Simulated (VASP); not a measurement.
Crystal: As.

```
CELL_PARAMETERS angstrom
1.88080 1.08588 3.51406
-1.88080 1.08588 3.51406
0.00000 -2.17176 3.51406
ATOMIC_POSITIONS crystal
As 0.22600 0.22600 0.22600
As 0.77400 0.77400 0.77400
```

Base run:

- Program: VASP 6.6.1
- Functional: r2SCAN0
- Potentials or basis: VASP PAW PBE potentials, release 64 (As)
- Cutoff: 520 eV
- k mesh: 5 × 5 × 5
- Occupations: fermi-dirac, width 0.05 eV
- Spin: no spin polarisation

Its results: pressure -0.7 GPa.

Question: After a change of settings the same cell gave: pressure 0.6 GPa. Which change was it?
A. functional from r2SCAN0 to PBE-based screened hybrid with 25 % exact exchange
B. functional from r2SCAN0 to r2SCAN
C. functional from r2SCAN0 to r2SCAN-based global hybrid with 25 % exact exchange; further incar settings from ALGO = Normal; EDIFF = 1e-06; NBANDS = 12 to ALGO = Normal; EDIFF = 1e-07; NBANDS = 12
D. functional from r2SCAN0 to PBEsol-based screened hybrid with 25 % exact exchange; further incar settings from ALGO = Normal; EDIFF = 1e-06; NBANDS = 12 to ALGO = Normal; EDIFF = 1e-07; NBANDS = 12

Answer: A.

Caveats: the PAW data sets were made with another functional, which shifts forces and pressure a little.

Time and hardware: 8 timed runs behind this (inputs of 2 atoms) took 28 s to 21 min of wall time each (median 13 min), on one MPI rank of various Intel Xeon processors. Of these: r2SCAN single point, 28 s; r2SCAN0 single point, 16 min. Launch command: `mpirun -np 1 vasp_std > vasp.out`. Each time covers all that its run computed. The hosts were shared, so the times are rough.
